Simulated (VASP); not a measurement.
# P in VASP: further runs

P is run at these levels: PBE; tasks: single point.

Everything below comes from runs of VASP 6.6.1. Logs are shortened: lines on timing, memory, paths and dates and some standing lists are left out, and cuts for length are marked.

## 1. The cell of the first run

The cell holds a slab with vacuum, 1 atom: a = 2.281 Å, b = 2.281 Å, c = 23.800 Å, α = 90.00°, β = 90.00°, γ = 90.00°.

## 2. Single point, PBE

INCAR

```
  PREC = Accurate
  ENCUT = 400
  EDIFF = 1E-6
  ISMEAR = -1
  SIGMA = 0.02
  LREAL = F
  LASPH = T
  NELM = 120
  ALGO = Normal
  ISIF = 2
  LWAVE = F
  LCHARG = T
  LDIPOL = T
  IDIPOL = 3
  DIPOL = 0.5 0.5 0.462
  GGA = PE
  LELF = T
  LVHAR = T
  LVACPOTAV = T
  NBANDS = 8
  GGA_COMPAT = F
  NELMDL = -8
```

KPOINTS

```
regular mesh
0
Gamma
  16 16 1
```

POSCAR

```
P
1.0
    2.2809283490      0.0000000000      0.0000000000
    0.0000000000      2.2809283490      0.0000000000
    0.0000000000      0.0000000000     23.8000000000
P
1
Direct
    0.0000000000      0.0000000000      0.4621848739
```

Potentials or basis: VASP PAW PBE potentials, release 64 (P).

On the command line:

```sh
> cat potpaw_PBE.64/P/POTCAR > POTCAR
> mpirun -np 1 vasp_std > vasp.out
```

OUTCAR:

```text
PREC = Accurate
   ENCUT = 400
   EDIFF = 1E-6
   ISMEAR = -1
   LREAL = F
   LASPH = T
   NELM = 120
   ISIF = 2
   GGA = PE
   NELMDL = -8

 ion  position               nearest neighbor table
   1  0.000  0.000  0.462-

  LATTYP: Found a simple tetragonal cell.
 ALAT       =     2.2809283490
 C/A-ratio  =    10.4343479314

  Lattice vectors:

 A1 = (   2.2809283490,   0.0000000000,   0.0000000000)
 A2 = (   0.0000000000,   2.2809283490,   0.0000000000)
 A3 = (   0.0000000000,   0.0000000000,  23.8000000000)

Analysis of symmetry for initial positions (statically):
=====================================================================
 Subroutine PRICEL returns:
 Original cell was already a primitive cell.

 Routine SETGRP: Setting up the symmetry group for a
 simple tetragonal supercell.

 Subroutine GETGRP returns: Found 16 space group operations
 (whereof  8 operations were pure point group operations)
 out of a pool of 16 trial point group operations.

The static configuration has the point symmetry C_4v.
 The point group associated with its full space group is D_4h.

Analysis of symmetry for dynamics (positions and initial velocities):
=====================================================================
 Subroutine PRICEL returns:
 Original cell was already a primitive cell.

 Routine SETGRP: Setting up the symmetry group for a
 simple tetragonal supercell.

 Subroutine GETGRP returns: Found 16 space group operations
 (whereof  8 operations were pure point group operations)
 out of a pool of 16 trial point group operations.

The dynamic configuration has the point symmetry C_4v.
 The point group associated with its full space group is D_4h.

 Subroutine INISYM returns: Found 16 space group operations
 (whereof  8 operations are pure point group operations),
 and found     1 'primitive' translations

----------------------------------------------------------------------------------------

                                     Primitive cell

  volume of cell :     123.8227

  direct lattice vectors                    reciprocal lattice vectors
     2.280928349  0.000000000  0.000000000     0.438417980  0.000000000  0.000000000
     0.000000000  2.280928349  0.000000000     0.000000000  0.438417980  0.000000000
     0.000000000  0.000000000 23.800000000     0.000000000  0.000000000  0.042016807

  length of vectors
     2.280928349  2.280928349 23.800000000     0.438417980  0.438417980  0.042016807

  position of ions in fractional coordinates (direct lattice)
     0.000000000  0.000000000  0.462184874

  ion indices of the primitive-cell ions
   primitive index   ion index
                 1           1

----------------------------------------------------------------------------------------

 KPOINTS: regular mesh

Automatic generation of k-mesh.
 Grid dimensions read from file:
 generate k-points for:   16   16    1

 Generating k-lattice:

  Cartesian coordinates                     Fractional coordinates (reciprocal lattice)
     0.027401124  0.000000000  0.000000000     0.062500000  0.000000000  0.000000000
     0.000000000  0.027401124  0.000000000     0.000000000  0.062500000  0.000000000
     0.000000000  0.000000000  0.042016807     0.000000000  0.000000000  1.000000000

  Length of vectors
     0.027401124  0.027401124  0.042016807

  Shift w.r.t. Gamma in fractional coordinates (k-lattice)
     0.000000000  0.000000000  0.000000000

 Subroutine IBZKPT returns following result:
 ===========================================

 Found     45 irreducible k-points:

 Following reciprocal coordinates:
            Coordinates               Weight
  0.000000  0.000000  0.000000      1.000000
  0.062500  0.000000  0.000000      4.000000
  0.125000  0.000000  0.000000      4.000000
  0.187500  0.000000  0.000000      4.000000
  0.250000  0.000000  0.000000      4.000000
  0.312500  0.000000  0.000000      4.000000
[... 16 lines left out ...]
  0.437500  0.125000  0.000000      8.000000
  0.500000  0.125000  0.000000      4.000000
 [... further k-points ...]
   k-points           NKPTS =     45   k-points in BZ     NKDIM =     45   number of bands    NBANDS=      8
   number of dos      NEDOS =    301   number of ions     NIONS =      1
   total plane-waves  NPLWV =  40960
   dimension x,y,z NGX =    16 NGY =   16 NGZ =  160
   dimension x,y,z NGXF=    32 NGYF=   32 NGZF=  320
   ions per type =               1
   NGX,Y,Z   is equivalent  to a cutoff of  11.66, 11.66, 11.18 a.u.
   NGXF,Y,Z  is equivalent  to a cutoff of  23.32, 23.32, 22.35 a.u.
 SYSTEM =  unknown system
   PREC   = accura    normal or accurate (medium, high low for compatibility)
   ISTART =      0    job   : 0-new  1-cont  2-samecut
   ICHARG =      2    charge: 1-file 2-atom 10-const
   ISPIN  =      1    spin polarized calculation?
   LNONCOLLINEAR =      F non collinear calculations
   LSORBIT =      F    spin-orbit coupling
   LASPH  =      T    aspherical Exc in radial PAW
   ENCUT  =  400.0 eV  29.40 Ry    5.42 a.u.   3.72  3.72 38.81*2*pi/ulx,y,z
   NELM   =    120;   NELMIN=  2; NELMDL= -8     # of ELM steps
   EDIFF  = 0.1E-05   stopping-criterion for ELM
   LREAL  =      F    real-space projection
   EDIFFG = 0.1E-04   stopping-criterion for IOM
   NSW    =      0    number of steps for IOM
   IBRION =     -1    ionic relax: 0-MD 1-quasi-New 2-CG
   NFREE  =      0    steps in history (QN), initial steepest desc. (CG)
   ISIF   =      2    stress and relaxation
   ISYM   =      2    0-nonsym 1-usesym 2-fastsym
   POTIM  = 0.5000    time-step for ionic-motion
   TEBEG  =    0.0;   TEEND  =   0.0 temperature during run
   PSTRESS=    0.0 pullay stress
   NELECT =       5.0000    total number of electrons
   NUPDOWN=      -1.0000    fix difference up-down
   EMIN   =  10.00;   EMAX   =-10.00  energy-range for DOS
   EFERMI =   0.00;   METHOD = LEGACY
   ISMEAR =    -1;   SIGMA  =   0.02  broadening in eV -4-tet -1-fermi 0-gaus
   EFERMI_NEDOS =   21; number of points for ismear=-14 and -15
   IALGO  =     38    algorithm
   IMIX   =      4    mixing-type and parameters
     AMIX     =   0.40;   BMIX     =  1.00
     AMIX_MAG =   1.60;   BMIX_MAG =  1.00
  volume/ion in A,a.u.               =     123.82       835.60
  Fermi-wavevector in a.u.,A,eV,Ry     =   0.561649  1.061362  4.291948  0.315449
  Thomas-Fermi vector in A             =   1.598035
   LORBIT       =      0    0 simple, 1 ext, 2 COOP (PROOUT), +10 PAW based schemes
   GGA     = PE    functional components
   LHFCALC =     F    Hartree Fock is set to
   AEXX    =    0.0000 exact exchange contribution
   IVDW    =     0    specifies the selected vdW correction
   LEPSILON=     F    determine dielectric tensor
   LRPA    =     F    only Hartree local field effects (RPA)
 non-spin polarized calculation
  energy-cutoff  :      400.00
  volume of cell :      123.82
 maximum number of plane-waves:      2289
 NGX is ok and might be reduce to    16
   NGX =  7   NGY =  7   NGZ = 77

 dipolmoment           0.000000      0.000000     -0.000000 electrons x Angstroem

 number of electron       5.0000001 magnetization

 dipolmoment           0.000000      0.000000      0.000003 electrons x Angstroem

 Free energy of the ion-electron system (eV)
  ---------------------------------------------------
  ext. energy  EPLUGINS =         0.00000000
  ---------------------------------------------------
  free energy    TOTEN  =        -4.84730011 eV

  energy without entropy =       -4.84650275  energy(sigma->0) =       -4.84690143

 E-fermi :  -3.3136     XC(G=0):  -1.9217

 val. band max:       -3.3330925028   @ k =   0.5000   0.0000   0.0000
 cond. band min:      -3.3046228285   @ k =   0.3125   0.3125   0.0000
 fundamental gap:      0.0284696743
 Fermi energy:        -3.3135571681

 k-point     1 :       0.0000    0.0000    0.0000
  band No.  band energies     occupation
      1     -18.4612      2.00000
      2      -8.0730      2.00000
      3      -0.0906      0.00000
      4       1.4134      0.00000
      5       1.6980      0.00000
      6       2.3366      0.00000
      7       2.4986      0.00000
      8       3.9240      0.00000

 k-point     2 :       0.0625    0.0000    0.0000
  band No.  band energies     occupation
      1     -18.3561      2.00000
      2      -7.9734      2.00000
      3       0.0132      0.00000
      4       1.5250      0.00000
      5       1.8101      0.00000
      6       2.4488      0.00000
      7       2.5994      0.00000
      8       3.3278      0.00000

 k-point     3 :       0.1250    0.0000    0.0000
  band No.  band energies     occupation
      1     -18.0415      2.00000
      2      -7.6759      2.00000
      3       0.2367      0.00000
      4       0.9870      0.00000
      5       1.8594      0.00000
      6       2.1522      0.00000
      7       2.7852      0.00000
      8       2.9595      0.00000

 k-point     4 :       0.1875    0.0000    0.0000
  band No.  band energies     occupation
      1     -17.5193      2.00000
      2      -7.1843      2.00000
      3      -1.5845      0.00000
      4       0.9611      0.00000
      5       2.4150      0.00000
      6       2.7150      0.00000
      7       3.3447      0.00000
      8       3.5172      0.00000

 k-point     5 :       0.2500    0.0000    0.0000
  band No.  band energies     occupation
      1     -16.7932      2.00000
      2      -6.5075      2.00000
      3      -3.8782      2.00000
      4       1.7151      0.00000
      5       3.1850      0.00000
      6       3.5045      0.00000
      7       4.1226      0.00000
      8       4.3005      0.00000
[... 177 lines left out ...]
 k-point    22 :       0.3750    0.1250    0.0000
  band No.  band energies     occupation
      1     -14.3531      2.00000
      2      -7.7049      2.00000
      3      -4.3212      2.00000
      4       3.7176      0.00000
      5       3.8303      0.00000
      6       5.1215      0.00000
      7       5.9866      0.00000
      8       6.2254      0.00000

 k-point    23 :       0.4375    0.1250    0.0000
  band No.  band energies     occupation
      1     -13.1200      2.00000
      2      -9.4723      2.00000
      3      -3.4045      1.97901
      4       2.2516      0.00000
      5       4.7397      0.00000
      6       6.3572      0.00000
      7       7.4000      0.00000
      8       7.6903      0.00000

 k-point    24 :       0.5000    0.1250    0.0000
  band No.  band energies     occupation
      1     -12.2398      2.00000
      2     -10.5318      2.00000
      3      -2.9575      0.00000
      4       1.6102      0.00000
      5       5.1477      0.00000
      6       7.8300      0.00000
      7       7.8849      0.00000
      8       8.9429      0.00000

 [... further k-points ...]

------------------------ aborting loop because EDIFF is reached ----------------------------------------

  FORCE on cell =-STRESS in cart. coord.  units (eV):
  Direction    XX          YY          ZZ          XY          YZ          ZX
  --------------------------------------------------------------------------------------
  -------------------------------------------------------------------------------------
  Total       -0.0203639     -0.0203639     -0.0018205      0.0000000      0.0000000      0.0000000
  in kB       -0.2634941     -0.2634941     -0.0235564      0.0000000      0.0000000      0.0000000
  external PRESSURE =      -0.1835149 kB  Pullay stress =       0.0000000 kB

 VOLUME and BASIS-vectors are now :
 -----------------------------------------------------------------------------
  energy-cutoff  :      400.00
  volume of cell :      123.82
      direct lattice vectors                 reciprocal lattice vectors
     2.280928349  0.000000000  0.000000000     0.438417980  0.000000000  0.000000000
     0.000000000  2.280928349  0.000000000     0.000000000  0.438417980  0.000000000
     0.000000000  0.000000000 23.800000000     0.000000000  0.000000000  0.042016807

 POSITION                                       TOTAL-FORCE (eV/Angst)
 -----------------------------------------------------------------------------------
      0.00000      0.00000     11.00000         0.000000      0.000000     -0.000000
 -----------------------------------------------------------------------------------
    total drift:                                0.000000      0.000000      0.000024

  FREE ENERGIE OF THE ION-ELECTRON SYSTEM (eV)
  ---------------------------------------------------
  free  energy   TOTEN  =        -4.8473001127 eV

  energy  without entropy=       -4.8465027539  energy(sigma->0) =       -4.84690143

 vacuum level on the upper side and lower side of the slab         1.662         1.662
```

It took 27 s on 1 thread of Intel Xeon (Emerald Rapids), shared host; peak memory 0.19 GiB.

Results:

| Property | Result |
| --- | --- |
| Free energy | -4.8473 eV |
| Band gap on the k mesh | zero (an odd number of electrons rules out a gap without spin polarisation) |

Levels at points of the mesh, in eV from the Fermi level:
| k point | band 1 | band 2 | band 3 | band 4 | band 5 | band 6 |
| --- | --- | --- | --- | --- | --- | --- |
| (0.00, 0.00, 0.00) | -15.15 | -4.76 | 3.22 | 4.73 | 5.01 | 5.65 |
| (0.50, 0.00, 0.00) | -9.34 | -7.59 | -0.02 | 4.51 | 9.65 | 10.79 |
| (0.50, 0.50, 0.00) | -3.47 | -3.47 | -2.27 | 2.59 | 4.33 | 9.28 |

Caveat: an odd number of electrons without spin polarisation forces a metal; a magnetic or distorted state may lie lower.

[end of part 1 of 2]

The gap in the log of VASP goes by the Fermi energy; the results here count the filled bands.